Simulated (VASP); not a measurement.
**Te2Mo: single point with LDA**

System: Te2Mo, a slab with vacuum.

```
Te Mo
1.0
     3.46664    0.00000    0.00000
    -1.73332    3.00220    0.00000
     0.00000    0.00000   16.64490
Te Mo
2 1
Direct
  0.33333 0.66667 0.89754
  0.33333 0.66667 0.10246
  0.00000 0.00000 0.00000
```

```yaml
Program: VASP 6.6.1
Task: single point
Functional: LDA
Potentials_or_basis: VASP PAW LDA potentials, release 64 (Te, Mo_sv)
Cutoff: 500 eV
k_mesh: 9 × 9 × 2
Occupations: gaussian, width 0.05 eV
Spin: no spin polarisation
```

| Property | Result |
| --- | --- |
| Largest force | 1.547 eV/Å |
| Band gap on the k mesh | 1.12 eV |

Forces on the atoms (eV/Å):
```
Te   0.000  0.000 -1.547
Te   0.000  0.000  1.547
Mo   0.000  0.000  0.000
```

Levels at points of the mesh, in eV from the valence-band top:
| k point | band 11 | band 12 | band 13 | band 14 | band 15 | band 16 |
| --- | --- | --- | --- | --- | --- | --- |
| (0.00, 0.00, 0.00) | -0.98 | -0.98 | -0.29 | 3.54 | 3.54 | 4.00 |
| (0.00, 0.00, 0.50) | -0.98 | -0.98 | -0.29 | 3.54 | 3.54 | 4.00 |

Run time: 3.3 min on 1 thread of Intel Xeon 8481C (shared host), peak memory 0.28 GiB.

Caveat: there is no dipole correction, which matters where the two faces differ; spin-orbit coupling is left out, which moves the levels of the heavy elements.
